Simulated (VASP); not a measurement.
A run of VASP 6.6.1 is set up as follows.

File INCAR:

```
  PREC = Accurate
  ENCUT = 1000
  EDIFF = 1E-6
  ISMEAR = -1
  SIGMA = 0.02
  LREAL = False
  LASPH = True
  NELM = 120
  ALGO = Normal
  ISIF = 2
  LWAVE = False
  LCHARG = False
  GGA = CA
  NBANDS = 42
  GGA_COMPAT = False
  NELMDL = -8
```

KPOINTS

```
regular mesh
0
Gamma
  2 2 1
```

POSCAR

```
Al3N4
1.0
    5.3866780000      0.0000000000      0.0000000000
   -2.6933390000      5.2171280000      0.0000000000
    0.0000000000      0.0000000000     17.2778170000
Al N
6 8
Direct
    0.6666667000      0.0000000000      0.0578777000
    0.1666130596      0.5013006180      0.0608587010
    0.1551550524      0.0325252815      0.1346181422
    0.6540026767      0.5333604691      0.1338271617
    0.6841416533      0.0161220257      0.2080779856
    0.1765424169      0.5191355553      0.2139198937
    0.5316407232      0.6634678283      0.0494679577
    1.0323739074      0.1640008401      0.0509870796
    0.0393672938      0.6653719814      0.1347774622
    0.5404225141      0.1650431819      0.1334445587
    0.5467276421      0.6793333159      0.2181322321
    0.0497700090      0.1801115151      0.2197678362
    1.0262037944      0.6205610600      0.3108587043
    0.9708274738      0.6726084495      0.3667520133
```

Potentials or basis: VASP PAW LDA potentials, release 64 (Al, N_h).

The run is started by

```bash
$ cat potpaw_LDA.64/Al/POTCAR potpaw_LDA.64/N_h/POTCAR > POTCAR
$ mpirun -np 1 vasp_std > vasp.out
```

Question: Estimate the largest force.

Answer: 0.377 eV/Å.

Question: What does it give for the band gap on the k mesh?

Answer: 1.00 eV (least direct gap 1.01 eV).

Forces on the atoms (eV/Å):
```
Al  -0.047  0.042 -0.013
Al  -0.059  0.007  0.029
Al  -0.034 -0.018  0.009
Al  -0.017 -0.015 -0.026
Al  -0.022 -0.024 -0.003
Al  -0.044  0.024 -0.013
N    0.056 -0.023 -0.061
N    0.055  0.017 -0.039
N    0.002 -0.011 -0.019
N    0.003  0.024  0.013
N    0.044 -0.029  0.071
N    0.046 -0.010  0.012
N    0.185 -0.083 -0.283
N   -0.168  0.098  0.322
```

Caveat: the k points lie up to 0.66 Å⁻¹ apart; there is no dipole correction, which matters where the two faces differ.

Timing: the LDA single point behind this (14 atoms in its input) took 10 min (wall time) on one MPI rank of AMD EPYC 7R13 (Zen 3). The host was shared, so the time is rough.
